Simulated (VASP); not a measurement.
# Zn (P6_3/mmc) in VASP: further runs

The runs below take Zn through relaxation of cell and atoms, with PBEsol.

Everything below comes from runs of VASP 6.6.1. Logs are shortened: lines on timing, memory, paths and dates and some standing lists are left out, and cuts for length are marked.

## 1. The cell of the first run

It takes space group P6_3/mmc (No. 194, hexagonal). The conventional cell has a = 2.670 Å, b = 2.670 Å, c = 4.966 Å, α = 90.00°, β = 90.00°, γ = 120.00°. Within 3.5 Å of Zn (site symmetry -6m2) lie 12 Zn at 2.67 to 2.92 Å.

## 2. Relaxation of cell and atoms, PBEsol, target pressure 2 GPa, at which the enthalpy is minimised

The input, INCAR:

```
SYSTEM = Zn
PREC = Accurate
ENCUT = 600
EDIFF = 1E-6
ISMEAR = 1
SIGMA = 0.1
LREAL = .False.
LASPH = .True.
NELM = 60
ALGO = Normal
ISIF = 3
LWAVE = .False.
LCHARG = .False.
GGA = PS
IBRION = 2
NSW = 80
EDIFFG = -0.01
PSTRESS = 20.0
```

The input, KPOINTS:

```
Automatic mesh
0
Gamma
  14 14 7
  0 0 0
```

The input, POSCAR:

```
Zn
1.0
    2.6700000000      0.0000000000      0.0000000000
   -1.3350000000      2.3122880000      0.0000000000
    0.0000000000      0.0000000000      4.9660000000
Zn
2
Direct
    0.3333333333      0.6666666667      0.2500000000
    0.6666666667      0.3333333333      0.7500000000
```

Potentials or basis: VASP PAW PBE potentials, release 64 (Zn).

Run with:

```console
$ cat potpaw_PBE.64/Zn/POTCAR > POTCAR
$ mpirun -np 1 vasp_std > vasp.out
```

OUTCAR:

```text
SYSTEM = Zn
   PREC = Accurate
   ENCUT = 600
   EDIFF = 1E-6
   ISMEAR = 1
   LREAL = .False.
   LASPH = .True.
   NELM = 60
   ISIF = 3
   GGA = PS
   IBRION = 2
   NSW = 80
   EDIFFG = -0.01
   PSTRESS = 20.0

 ion  position               nearest neighbor table
   1  0.333  0.667  0.250-   2 2.92   2 2.92   2 2.92   2 2.92   2 2.92   2 2.92
   2  0.667  0.333  0.750-   1 2.92   1 2.92   1 2.92   1 2.92   1 2.92   1 2.92

  LATTYP: Found a hexagonal cell.
 ALAT       =     2.6700000000
 C/A-ratio  =     1.8599250936

  Lattice vectors:

 A1 = (   2.6700000000,   0.0000000000,   0.0000000000)
 A2 = (  -1.3350000000,   2.3122880000,   0.0000000000)
 A3 = (   0.0000000000,   0.0000000000,   4.9660000000)

Analysis of symmetry for initial positions (statically):
=====================================================================
 Subroutine PRICEL returns:
 Original cell was already a primitive cell.

 Routine SETGRP: Setting up the symmetry group for a
 hexagonal supercell.

 Subroutine GETGRP returns: Found 24 space group operations
 (whereof 12 operations were pure point group operations)
 out of a pool of 24 trial point group operations.

The static configuration has the point symmetry D_3d.
 The point group associated with its full space group is D_6h.

Analysis of symmetry for dynamics (positions and initial velocities):
=====================================================================
 Subroutine PRICEL returns:
 Original cell was already a primitive cell.

 Routine SETGRP: Setting up the symmetry group for a
 hexagonal supercell.

 Subroutine GETGRP returns: Found 24 space group operations
 (whereof 12 operations were pure point group operations)
 out of a pool of 24 trial point group operations.

The dynamic configuration has the point symmetry D_3d.
 The point group associated with its full space group is D_6h.

 Subroutine INISYM returns: Found 24 space group operations
 (whereof 12 operations are pure point group operations),
 and found     1 'primitive' translations

----------------------------------------------------------------------------------------

                                     Primitive cell

  volume of cell :      30.6591

  direct lattice vectors                    reciprocal lattice vectors
     2.670000000  0.000000000  0.000000000     0.374531835  0.216236040  0.000000000
    -1.335000000  2.312288000  0.000000000     0.000000000  0.432472080  0.000000000
     0.000000000  0.000000000  4.966000000     0.000000000  0.000000000  0.201369311

  length of vectors
     2.670000000  2.670000149  4.966000000     0.432472104  0.432472080  0.201369311

  position of ions in fractional coordinates (direct lattice)
     0.333333333  0.666666667  0.250000000
     0.666666667  0.333333333  0.750000000

  ion indices of the primitive-cell ions
   primitive index   ion index
                 1           1
                 2           2

----------------------------------------------------------------------------------------

 KPOINTS: Automatic mesh

Automatic generation of k-mesh.
 Grid dimensions read from file:
 generate k-points for:   14   14    7

 Generating k-lattice:

  Cartesian coordinates                     Fractional coordinates (reciprocal lattice)
     0.026752274  0.015445431  0.000000000     0.071428571  0.000000000  0.000000000
     0.000000000  0.030890863  0.000000000     0.000000000  0.071428571  0.000000000
     0.000000000  0.000000000  0.028767044     0.000000000  0.000000000  0.142857143

  Length of vectors
     0.030890865  0.030890863  0.028767044

  Shift w.r.t. Gamma in fractional coordinates (k-lattice)
     0.000000000  0.000000000  0.000000000

 Subroutine IBZKPT returns following result:
 ===========================================

 Found     96 irreducible k-points:

 Following reciprocal coordinates:
            Coordinates               Weight
  0.000000  0.000000  0.000000      1.000000
  0.071429 -0.000000  0.000000      6.000000
  0.142857 -0.000000  0.000000      6.000000
  0.214286  0.000000  0.000000      6.000000
  0.285714 -0.000000  0.000000      6.000000
  0.357143  0.000000  0.000000      6.000000
[... 16 lines left out ...]
  0.285714  0.285714  0.000000      6.000000
  0.357143  0.285714  0.000000      6.000000
 [... further k-points ...]
   k-points           NKPTS =     96   k-points in BZ     NKDIM =     96   number of bands    NBANDS=     16
   number of dos      NEDOS =    301   number of ions     NIONS =      2
   total plane-waves  NPLWV =  23040
   dimension x,y,z NGX =    24 NGY =   24 NGZ =   40
   dimension x,y,z NGXF=    48 NGYF=   48 NGZF=   80
   ions per type =               2
   NGX,Y,Z   is equivalent  to a cutoff of  14.94, 14.94, 13.39 a.u.
   NGXF,Y,Z  is equivalent  to a cutoff of  29.89, 29.89, 26.78 a.u.
 SYSTEM =  Zn
   PREC   = accura    normal or accurate (medium, high low for compatibility)
   ISTART =      0    job   : 0-new  1-cont  2-samecut
   ICHARG =      2    charge: 1-file 2-atom 10-const
   ISPIN  =      1    spin polarized calculation?
   LNONCOLLINEAR =      F non collinear calculations
   LSORBIT =      F    spin-orbit coupling
   LASPH  =      T    aspherical Exc in radial PAW
   ENCUT  =  600.0 eV  44.10 Ry    6.64 a.u.   5.33  5.33  9.92*2*pi/ulx,y,z
   NELM   =     60;   NELMIN=  2; NELMDL= -5     # of ELM steps
   EDIFF  = 0.1E-05   stopping-criterion for ELM
   LREAL  =      F    real-space projection
   EDIFFG = -.1E-01   stopping-criterion for IOM
   NSW    =     80    number of steps for IOM
   IBRION =      2    ionic relax: 0-MD 1-quasi-New 2-CG
   NFREE  =      1    steps in history (QN), initial steepest desc. (CG)
   ISIF   =      3    stress and relaxation
   ISYM   =      2    0-nonsym 1-usesym 2-fastsym
   POTIM  = 0.5000    time-step for ionic-motion
   TEBEG  =    0.0;   TEEND  =   0.0 temperature during run
   PSTRESS=   20.0 pullay stress
   NELECT =      24.0000    total number of electrons
   NUPDOWN=      -1.0000    fix difference up-down
   EMIN   =  10.00;   EMAX   =-10.00  energy-range for DOS
   EFERMI =   0.00;   METHOD = LEGACY
   ISMEAR =     1;   SIGMA  =   0.10  broadening in eV -4-tet -1-fermi 0-gaus
   EFERMI_NEDOS =   21; number of points for ismear=-14 and -15
   IALGO  =     38    algorithm
   IMIX   =      4    mixing-type and parameters
     AMIX     =   0.40;   BMIX     =  1.00
     AMIX_MAG =   1.60;   BMIX_MAG =  1.00
  volume/ion in A,a.u.               =      15.33       103.45
  Fermi-wavevector in a.u.,A,eV,Ry     =   1.508778  2.851177 30.972443  2.276410
  Thomas-Fermi vector in A             =   2.619187
   LORBIT       =      0    0 simple, 1 ext, 2 COOP (PROOUT), +10 PAW based schemes
   GGA     = PS    functional components
   LHFCALC =     F    Hartree Fock is set to
   AEXX    =    0.0000 exact exchange contribution
   IVDW    =     0    specifies the selected vdW correction
   LEPSILON=     F    determine dielectric tensor
   LRPA    =     F    only Hartree local field effects (RPA)
 conjugate gradient relaxation of ions
 non-spin polarized calculation
 Methfessel and Paxton  Order N= 1 SIGMA  =   0.10
  energy-cutoff  :      600.00
  volume of cell :       30.66
 maximum number of plane-waves:      1052
 NGX is ok and might be reduce to    24

--------------------------------------- Ionic step        1  -------------------------------------------

 number of electron      24.0000003 magnetization

 Free energy of the ion-electron system (eV)
  ---------------------------------------------------
  ext. energy  EPLUGINS =         0.00000000
  ---------------------------------------------------
  free energy    TOTEN  =        -3.12124522 eV

  energy without entropy =       -3.12061034  energy(sigma->0) =       -3.12103360

------------------------ aborting loop because EDIFF is reached ----------------------------------------

  FORCE on cell =-STRESS in cart. coord.  units (eV):
  Direction    XX          YY          ZZ          XY          YZ          ZX
  --------------------------------------------------------------------------------------
  -------------------------------------------------------------------------------------
  Total       -1.0030244     -1.0030246     -1.1747873     -0.0000000      0.0000000      0.0000000
  in kB      -52.4157961    -52.4158039    -61.3917398     -0.0000000      0.0000000      0.0000000
  external PRESSURE =     -75.4077799 kB  Pullay stress =      20.0000000 kB
[... 93 lines left out ...]
  FREE ENERGIE OF THE ION-ELECTRON SYSTEM (eV)
  ---------------------------------------------------
  free  energy   TOTEN  =        -3.1597001666 eV

  energy  without entropy=       -3.1601185358  energy(sigma->0) =       -3.15983962

  enthalpy is  TOTEN    =        -2.8120014008 eV   P V=        0.3476987658

[... ionic steps 4 to 9 ...]

--------------------------------------- Ionic step       10  -------------------------------------------

 number of electron      24.0000007 magnetization

------------------------ aborting loop because EDIFF is reached ----------------------------------------

  FORCE on cell =-STRESS in cart. coord.  units (eV):
  Direction    XX          YY          ZZ          XY          YZ          ZX
  --------------------------------------------------------------------------------------
  -------------------------------------------------------------------------------------
  Total        0.4527227      0.4527228      0.4057208      0.0000000     -0.0000000      0.0000000
  in kB       26.4471863     26.4471904     23.7014268      0.0000000     -0.0000000      0.0000000
  external PRESSURE =       5.5319345 kB  Pullay stress =      20.0000000 kB
[... 61 lines left out ...]
  enthalpy is  TOTEN    =        -2.8238282389 eV   P V=        0.3455184559

--------------------------------------- Ionic step       12  -------------------------------------------

 number of electron      24.0000004 magnetization

 Free energy of the ion-electron system (eV)
  ---------------------------------------------------
  ext. energy  EPLUGINS =         0.00000000
  ---------------------------------------------------
  free energy    TOTEN  =        -3.16834379 eV

  energy without entropy =       -3.16825672  energy(sigma->0) =       -3.16831477

 E-fermi :   3.7242     XC(G=0): -12.2323

 val. band max:        3.6703268562   @ k =   0.3571   0.2857   0.4286
 cond. band min:       3.7394476950   @ k =   0.3571   0.2857   0.4286
 fundamental gap:      0.0691208388
 Fermi energy:         3.7241608868

 k-point     1 :       0.0000    0.0000    0.0000
  band No.  band energies     occupation
      1      -7.5490      2.00000
      2      -5.2796      2.00000
      3      -4.4155      2.00000
      4      -4.2309      2.00000
      5      -4.2309      2.00000
      6      -4.1518      2.00000
[... 8 lines left out ...]
     15      21.1721      0.00000
     16      21.1721      0.00000
[... 420 lines left out ...]
  band No.  band energies     occupation
      1      -4.7435      2.00000
      2      -4.5805      2.00000
      3      -4.5399      2.00000
      4      -4.3216      2.00000
      5      -4.2755      2.00000
      6      -4.2429      2.00000
[... 8 lines left out ...]
     15       9.4143      0.00000
     16      10.1735      0.00000

 [... further k-points ...]
[... 5 lines left out ...]
  --------------------------------------------------------------------------------------
  -------------------------------------------------------------------------------------
  Total        0.3423982      0.3423983      0.3390938      0.0000000     -0.0000000      0.0000000
  in kB       19.8835092     19.8835123     19.6916166      0.0000000     -0.0000000      0.0000000
  external PRESSURE =      -0.1804539 kB  Pullay stress =      20.0000000 kB
[... 17 lines left out ...]
  FREE ENERGIE OF THE ION-ELECTRON SYSTEM (eV)
  ---------------------------------------------------
  free  energy   TOTEN  =        -3.1683437875 eV

  energy  without entropy=       -3.1682567235  energy(sigma->0) =       -3.16831477

  enthalpy is  TOTEN    =        -2.8239395596 eV   P V=        0.3444042280

 reached required accuracy - stopping structural energy minimisation
```

Wall time 6.2 min (1 thread of Intel Xeon Platinum 8259CL at 2.50GHz (Skylake/Cascade Lake), shared host); peak memory 0.2 GiB.

Results:

```
Free energy                                                : -3.1683 eV
Relaxed volume                                             : 13.79 Å³/atom
Relaxed cell                                               : a = 2.628 Å, b = 2.628 Å, c = 4.613 Å, α = 90.00°, β = 90.00°, γ = 120.00°
Space group after relaxing (to 0.1 Å)                      : P6_3/mmc (No. 194)
Energy change on relaxing (the run minimises the enthalpy) : -23.5 meV/atom
Ionic steps                                                : 12
Pressure after relaxing                                    : 2.0 GPa
Band gap on the k mesh                                     : zero (bands 12 and 13 overlap by 3.65 eV)
```

Step by step:
| step | energy change (eV) | largest force (eV/Å) | pressure (GPa) | volume (Å³) |
| --- | --- | --- | --- | --- |
| 1 | 0.0000 | 0.0000 | -5.54 | 30.66 |
| 2 | -0.0339 | 0.0000 | 3.24 | 27.57 |
| 3 | -0.0385 | 0.0000 | 2.16 | 27.85 |
| 4 | -0.0430 | 0.0000 | 2.25 | 27.71 |
| 5 | -0.0446 | 0.0000 | 2.38 | 27.51 |
| 6 | -0.0314 | 0.0000 | 3.66 | 27.09 |
| 7 | -0.0422 | 0.0000 | 2.80 | 27.33 |
| 8 | -0.0443 | 0.0000 | 2.71 | 27.40 |
| 9 | -0.0449 | 0.0000 | 2.51 | 27.47 |
| 10 | -0.0447 | 0.0000 | 2.55 | 27.43 |
| 11 | -0.0481 | 0.0000 | 1.67 | 27.68 |
| 12 | -0.0471 | 0.0000 | 1.98 | 27.59 |

Final structure:
```
Zn
1.0
     2.62784    0.00000    0.00000
    -1.31392    2.27578    0.00000
     0.00000    0.00000    4.61339
Zn
2
Cartesian
  0.0000 1.5172 1.1533
  1.3139 0.7586 3.4600
```

Caveat: the cell is relaxed towards a set pressure, so the run minimises the enthalpy, not the energy; the PAW data sets were made with another functional, which shifts forces and pressure a little.

## 3. Relaxation of cell and atoms, PBEsol, target pressure 4 GPa, at which the enthalpy is minimised

The input, INCAR:

```
SYSTEM = Zn
ALGO     = Normal         ! electronic algorithm
EDIFF    = 1E-6           ! SCF threshold, eV
EDIFFG   = -0.01          ! ionic threshold
ENCUT    = 600            ! plane-wave cutoff, eV
GGA      = PS             ! functional
IBRION   = 2              ! ionic algorithm
ISIF     = 3              ! what is computed and relaxed
ISMEAR   = 1              ! smearing method
LASPH    = .TRUE.         ! aspherical terms in the spheres
LCHARG   = .FALSE.        ! write CHGCAR
LREAL    = .FALSE.        ! projectors in reciprocal space
LWAVE    = .FALSE.        ! write WAVECAR
NELM     = 80             ! most SCF steps
NSW      = 80             ! ionic steps
PREC     = Accurate       ! precision mode
PSTRESS  = 40.0         
SIGMA    = 0.1            ! smearing width, eV
```

The input, KPOINTS:

```
k-points
0
G
  14 14 7
  0 0 0
```

POSCAR is that of step 2.

Potentials or basis: VASP PAW PBE potentials, release 64 (Zn).

Run with:

```console
$ cat potpaw_PBE.64/Zn/POTCAR > POTCAR
$ mpirun -np 1 vasp_std > vasp.out
```

Run time: 5.8 min. Hardware: 1 thread of Intel Xeon Platinum 8259CL at 2.50GHz (Skylake/Cascade Lake), shared host; peak memory 0.2 GiB.

It converged, with:

```yaml
Free_energy: -3.1587 eV
Relaxed_volume: 13.54 Å³/atom
Relaxed_cell: a = 2.612 Å, b = 2.612 Å, c = 4.584 Å, α = 90.00°, β = 90.00°, γ = 120.00°
Space_group_after_relaxing_to_0.1_Å: P6_3/mmc (No. 194)
Energy_change_on_relaxing_the_run_minimises_the_enthalpy: -18.7 meV/atom
Ionic_steps: 11
Pressure_after_relaxing: 4.0 GPa
Band_gap_on_the_k_mesh: zero (bands 12 and 13 overlap by 3.62 eV)
```

Stress tensor (GPa, compression positive):
```
4.08 0.00 0.00
0.00 4.08 0.00
0.00 0.00 3.89
```

Step by step:
```csv
step,energy change (eV),largest force (eV/Å),pressure (GPa),volume (Å³)
1,0.0000,0.0000,-5.54,30.66
2,-0.0100,0.0000,6.68,26.78
3,-0.0286,0.0000,4.16,27.35
4,-0.0332,0.0000,4.22,27.20
5,-0.0341,0.0000,4.35,27.07
6,-0.0284,0.0000,4.83,26.79
7,-0.0336,0.0000,4.66,26.93
8,-0.0340,0.0000,4.42,26.95
9,-0.0389,0.0000,3.81,27.13
10,-0.0381,0.0000,3.90,27.10
11,-0.0375,0.0000,4.02,27.08
```

Final structure:
```cif
data_structure
_symmetry_space_group_name_H-M 'P 1'
_symmetry_Int_Tables_number 1
_cell_length_a 2.6116
_cell_length_b 2.6116
_cell_length_c 4.5838
_cell_angle_alpha 90.000
_cell_angle_beta 90.000
_cell_angle_gamma 120.000
_cell_volume 27.08
loop_
_atom_site_label
_atom_site_type_symbol
_atom_site_fract_x
_atom_site_fract_y
_atom_site_fract_z
_atom_site_occupancy
Zn1 Zn 0.33333 0.66667 0.25000 1
Zn2 Zn 0.66667 0.33333 0.75000 1
```

Levels at points of the mesh, in eV from the Fermi level:
```csv
k point,band 9,band 10,band 11,band 12,band 13,band 14,band 15,band 16
"(0.00, 0.00, 0.00)",-7.61,-7.28,-7.28,-4.00,-2.27,16.78,17.71,17.71
"(0.50, 0.00, 0.00)",-7.13,-7.09,-3.46,-2.56,3.28,3.64,5.13,6.08
```

Caveat: the cell is relaxed towards a set pressure, so the run minimises the enthalpy, not the energy; the PAW data sets were made with another functional, which shifts forces and pressure a little.

(Continued in part 2 of 2.)

The gap in the log of VASP goes by the Fermi energy; the results here count the filled bands.